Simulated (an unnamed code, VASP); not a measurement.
GaP2: VASP beside the unnamed code

Contents of INCAR:

```
SYSTEM = GaP2
  ALGO = Normal
  EDIFF = 1E-7
  EDIFFG = -0.001
  ENCUT = 600
  GGA = PE
  IBRION = 2
  ISIF = 3
  ISMEAR = 0
  LASPH = .True.
  LCHARG = .False.
  LREAL = .False.
  LWAVE = .False.
  NELM = 80
  NSW = 80
  PREC = Accurate
  SIGMA = 0.1
```

File KPOINTS:

```
k-points
0
Gamma
  6 6 8
  0 0 0
```

File POSCAR:

```
GaP2
1.0
    4.9601514686      0.0000000000      0.0000000000
    0.0000000000      6.1256280153      0.0000000000
    0.0000000000      0.0000000000      3.6409147096
Ga P
2 4
Direct
    0.5000000000      0.0000000000      0.5000000000
    0.0000000000      0.5000000000      0.0000000000
    0.1657770388      0.1069170420      0.0000000000
    0.8342229612      0.8930829580      0.0000000000
    0.6657770388      0.3930829580      0.5000000000
    0.3342229612      0.6069170420      0.5000000000
```

Input for the unnamed code:

```yaml
crystal:
  lattice:
    - [4.9601514686, 0.0, 0.0]
    - [0.0, 6.1256280153, 0.0]
    - [0.0, 0.0, 3.6409147096]
  atoms:
    - { symbol: Ga, position: [0.5, 0.0, 0.5] }
    - { symbol: Ga, position: [0.0, 0.5, 0.0] }
    - { symbol: P, position: [0.1657770388, 0.106917042, 0.0] }
    - { symbol: P, position: [0.8342229612, 0.893082958, 0.0] }
    - { symbol: P, position: [0.6657770388, 0.393082958, 0.5] }
    - { symbol: P, position: [0.3342229612, 0.606917042, 0.5] }
basis:
  ecutwfc: 420
kpoints:
  mp_grid: { grid: [6, 6, 8] }
hamiltonian:
  xc: pbe
scf:
  occupations: { method: gaussian, width: 0.1 }
output:
  forces: true
  stress: true
  eigenvalues: true
relax:
  adjacent_minimum: "off"
  f_tol: 0.001
  max_steps: 60
  cell: { stress_tol: 0.01 }
```

Alike in both runs: task relaxation of cell and atoms; functional PBE; k mesh 6 × 6 × 8; occupations gaussian, width 0.1 eV; no spin polarisation.

|  | VASP | unnamed code |
| --- | --- | --- |
| version | VASP 6.6.1 | unnamed code |
| potentials or method | VASP PAW PBE potentials, release 64 (Ga_d, P) | scalar-relativistic, plane waves, PAW |
| plane-wave cutoff (eV) | 600 | 420 |
| valence electrons in the cell | 46 | 46 |

The unnamed code gave:

| Quantity | Value |
| --- | --- |
| gap on the k mesh at the Fermi level, each at its own relaxed structure (eV) | none |
| relaxed volume (Å³/atom) | 18.44 |
| relaxed length of the cell vector where the two differ most in proportion (Å) | 4.962 |

Q: Which values does VASP return?

A: gap on the k mesh at the Fermi level, each at its own relaxed structure (eV): none; relaxed volume (Å³/atom): 18.44; relaxed length of the cell vector where the two differ most in proportion (Å): 4.961.

A gap of «none» marks a metal or a gap that the smearing closes.

How long it took:

- unnamed code: 14 s of wall time on 3 threads of an Intel Xeon 6975P-C (Granite Rapids), started by `dft run input.yaml --threads 3 --pin off --max-ram 7680MiB --backend cpu --events-out ev --progress --plain --runs-dir out`.

Each time is that of a single run on a shared host, so it is rough. The unnamed code's time covers its whole relaxation, of 4 steps. The unnamed code was a development build. These times show the scale of the cost.
